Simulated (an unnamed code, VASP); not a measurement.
**Two plane-wave programs on HfRu5**

File INCAR:

```
SYSTEM = HfRu5
PREC = Accurate
ENCUT = 600
EDIFF = 1E-6
ISMEAR = 0
SIGMA = 0.1
LREAL = .False.
LASPH = .True.
NELM = 100
ALGO = Fast
ISIF = 3
LWAVE = .False.
LCHARG = .False.
GGA = PE
IBRION = 2
NSW = 90
EDIFFG = -0.04
```

File KPOINTS:

```
Automatic mesh
0
Gamma
  4 4 4
  0 0 0
```

The input POSCAR:

```
HfRu5
1.0
    0.0000000000      3.6693649000      3.6693649000
    3.6693649000      0.0000000000      3.6693649000
    3.6693649000      3.6693649000      0.0000000000
Hf Ru
1 5
Direct
    0.0000000000      0.0000000000      0.0000000000
    0.6192676800      0.6192676800      0.6192676800
    0.6192676800      0.6192676800      0.1421969700
    0.6192676800      0.1421969700      0.6192676800
    0.1421969700      0.6192676800      0.6192676800
    0.2500000000      0.2500000000      0.2500000000
```

Input for the unnamed code:

```yaml
crystal:
  lattice:
    - [0.0, 3.6693649, 3.6693649]
    - [3.6693649, 0.0, 3.6693649]
    - [3.6693649, 3.6693649, 0.0]
  atoms:
    - { symbol: Hf, position: [0.0, 0.0, 0.0] }
    - { symbol: Ru, position: [0.61926768, 0.61926768, 0.61926768] }
    - { symbol: Ru, position: [0.61926768, 0.61926768, 0.14219697] }
    - { symbol: Ru, position: [0.61926768, 0.14219697, 0.61926768] }
    - { symbol: Ru, position: [0.14219697, 0.61926768, 0.61926768] }
    - { symbol: Ru, position: [0.25, 0.25, 0.25] }
basis:
  ecutwfc: 420
kpoints:
  mp_grid: { grid: [4, 4, 4] }
hamiltonian:
  xc: pbe
scf:
  occupations: { method: gaussian, width: 0.1 }
  lower_state_search: "off"
output:
  forces: true
  stress: true
  eigenvalues: true
relax:
  adjacent_minimum: "off"
  f_tol: 0.04
  max_steps: 70
  cell: { stress_tol: 0.4 }
```

Alike in both runs: task relaxation of cell and atoms; functional PBE; k mesh 4 × 4 × 4; occupations gaussian, width 0.1 eV; no spin polarisation.

|  | VASP | unnamed code |
| --- | --- | --- |
| version | VASP 6.6.1 | unnamed code |
| potentials or method | VASP PAW PBE potentials, release 64 (Hf_pv, Ru_pv) | scalar-relativistic, plane waves, PAW |
| plane-wave cutoff (eV) | 600 | 420 |
| valence electrons in the cell | 80 | 106 |

```csv
,VASP,unnamed code,unnamed code less VASP
"gap on the k mesh at the Fermi level, each at its own relaxed structure (eV)",none,none,-
relaxed volume (Å³/atom),15.48,15.51,+0.032
relaxed length of the cell vector where the two differ most in proportion (Å),5.083,5.086,+0.0035
```

A gap of «none» marks a metal or a gap that the smearing closes. VASP's potentials hold 80 valence electrons a cell and the unnamed code's 106, so a difference there can come from the potentials and not from the codes.

The k mesh is coarse, so the values compare programs but aren't converged. Spin-orbit coupling is off throughout.

How long it took:

|  | unnamed code | VASP |
| --- | --- | --- |
| wall time | 8.4 s | not given |
| run on | 1 thread | 1 core |
| processor | AMD EPYC 9R45 (Zen 5) | Intel Xeon 8259CL |
| launch command | `dft run input.yaml --threads 1 --pin off --max-ram 2560MiB --backend cpu --events-out ev --progress --plain --runs-dir out` | `mpirun -np 1 vasp_std > vasp.out` |

Each run was timed once on a host shared with other jobs, which can slow it. The unnamed code's time covers its whole relaxation, of 6 steps. The unnamed code was a development build.
